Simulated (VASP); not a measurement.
A run of VASP 6.6.1 is set up as follows.

The input INCAR:

```
SYSTEM = TiHg3Sb2
PREC     = Accurate       ! precision mode
ENCUT    = 600            ! plane-wave cutoff, eV
EDIFF    = 1E-6           ! SCF threshold, eV
ISMEAR   = 0              ! smearing method
SIGMA    = 0.1            ! smearing width, eV
LREAL    = .FALSE.        ! projectors in reciprocal space
LASPH    = .TRUE.         ! aspherical terms in the spheres
NELM     = 100            ! most SCF steps
ALGO     = Fast           ! electronic algorithm
ISIF     = 3              ! what is computed and relaxed
LWAVE    = .FALSE.        ! write WAVECAR
LCHARG   = .FALSE.        ! write CHGCAR
GGA      = PE             ! functional
IBRION   = 2              ! ionic algorithm
NSW      = 90             ! ionic steps
EDIFFG   = -0.04          ! ionic threshold
```

Contents of KPOINTS:

```
Automatic mesh
0
G
  6 6 4
  0 0 0
```

File POSCAR:

```
TiHg3Sb2
1.0
    5.7353386354      0.0000000000      0.0000000000
   -2.8676693177      4.9669489575      0.0000000000
    0.0000000000      0.0000000000      5.4738506661
Ti Hg Sb
1 3 2
Direct
    0.0000000000      0.0000000000      0.0000000000
    0.5000000000      0.0000000000      0.5000000000
    0.5000000000      0.5000000000      0.5000000000
    0.0000000000      0.5000000000      0.5000000000
    0.3333333333      0.6666666667      0.0000000000
    0.6666666667      0.3333333333      0.0000000000
```

Potentials or basis: VASP PAW PBE potentials, release 64 (Ti_sv, Hg, Sb).

Command:

```console
$ cat potpaw_PBE.64/Ti_sv/POTCAR potpaw_PBE.64/Hg/POTCAR potpaw_PBE.64/Sb/POTCAR > POTCAR
$ mpirun -np 1 vasp_std > vasp.out
```

(1) Predict the space group after relaxing (to 0.1 Å).

(2) Predict the relaxed cell.

Results:

(1) P6/mmm (No. 191).

(2) a = 5.576 Å, b = 5.576 Å, c = 5.893 Å, α = 90.00°, β = 90.00°, γ = 120.00°.

Run time: the PBE cell relaxation behind this (6 atoms in its input) needed 54 min on one MPI rank of Intel Xeon Platinum 8375C (Ice Lake). The host was shared with other jobs, which can slow a run.
